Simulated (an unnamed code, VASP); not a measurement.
## One calculation of ZnO, two programs

File INCAR:

```
PREC = Accurate ; ENCUT = 520
EDIFF = 1E-6 ; ISMEAR = 0
SIGMA = 0.05 ; LREAL = False
LASPH = True ; NELM = 80
ALGO = Normal ; ISIF = 2
LWAVE = False ; LCHARG = False
GGA = CA ; NBANDS = 26
```

KPOINTS

```
Automatic mesh
0
Gamma
  12 12 6
```

Contents of POSCAR:

```
ZnO
1.0
    3.1457972038      0.0000000000      0.0000000000
   -1.5728986019      2.7243402936      0.0000000000
    0.0000000000      0.0000000000      5.2896579982
Zn O
2 2
Direct
    0.3333333333      0.6666666667      0.0018514197
    0.6666666667      0.3333333333      0.5018514197
    0.3333333333      0.6666666667      0.4254632686
    0.6666666667      0.3333333333      0.9254632686
```

Input for the unnamed code:

```yaml
crystal:
  lattice:
    - [3.1457972038, 0.0, 0.0]
    - [-1.5728986019, 2.7243402936, 0.0]
    - [0.0, 0.0, 5.2896579982]
  atoms:
    - { symbol: Zn, position: [0.3333333333, 0.6666666667, 0.0018514197] }
    - { symbol: Zn, position: [0.6666666667, 0.3333333333, 0.5018514197] }
    - { symbol: O, position: [0.3333333333, 0.6666666667, 0.4254632686] }
    - { symbol: O, position: [0.6666666667, 0.3333333333, 0.9254632686] }
basis:
  ecutwfc: 520.0
kpoints:
  mp_grid: { grid: [12, 12, 6] }
hamiltonian:
  xc: lda
  pseudopotentials: { kind: paw, paw: { folder: soft_1 } }
scf:
  occupations: { method: gaussian, width: 0.05 }
output:
  forces: true
  stress: true
  eigenvalues: true
```

Alike in both runs: task single point; functional LDA; k mesh 12 × 12 × 6; occupations gaussian, width 0.05 eV; no spin polarisation.

```csv
,VASP,unnamed code
version,VASP 6.6.1,unnamed code
potentials or method,"VASP PAW LDA potentials, release 64 (Zn, O), cutoff 520 eV","scalar-relativistic, plane waves, PAW"
valence electrons in the cell,36,36
```

|  | VASP | unnamed code | unnamed code less VASP |
| --- | --- | --- | --- |
| gap on the k mesh at the Fermi level (eV) | 0.83 | 0.81 | -0.019 |
| least direct gap on the mesh (eV) | 0.83 | 0.81 | -0.019 |
| pressure (GPa) | 7.9 | 6.3 | -1.56 |
| traceless stress, the component that is largest in VASP (GPa) | -15.50 | -14.45 | +1.048 |
| rms of the force components (eV/Å) | 0.505 | 0.476 | -0.0286 |

LDA's correlation is that of Perdew and Zunger in VASP and of Perdew and Wang (1992) in the unnamed code. Atom by atom the forces differ by 0.029 eV/Å (rms over components).

Time and hardware:

|  | unnamed code | VASP |
| --- | --- | --- |
| wall time | 23 s | not given |
| run on | 1 thread | 1 core |
| processor | Arm Neoverse N1 | AMD EPYC 9R14 (Zen 4) |
| launch command | `dft run input.yaml --threads 1 --pin off --max-ram 2048MiB --backend cpu --events-out ev --progress --plain --runs-dir out` | `mpirun -np 1 vasp_std > vasp.out` |

Each time is that of a single run on a host shared with other jobs, which can slow it. A time includes anything else that the run computed. The unnamed code was a development build. These times show the scale of the cost.
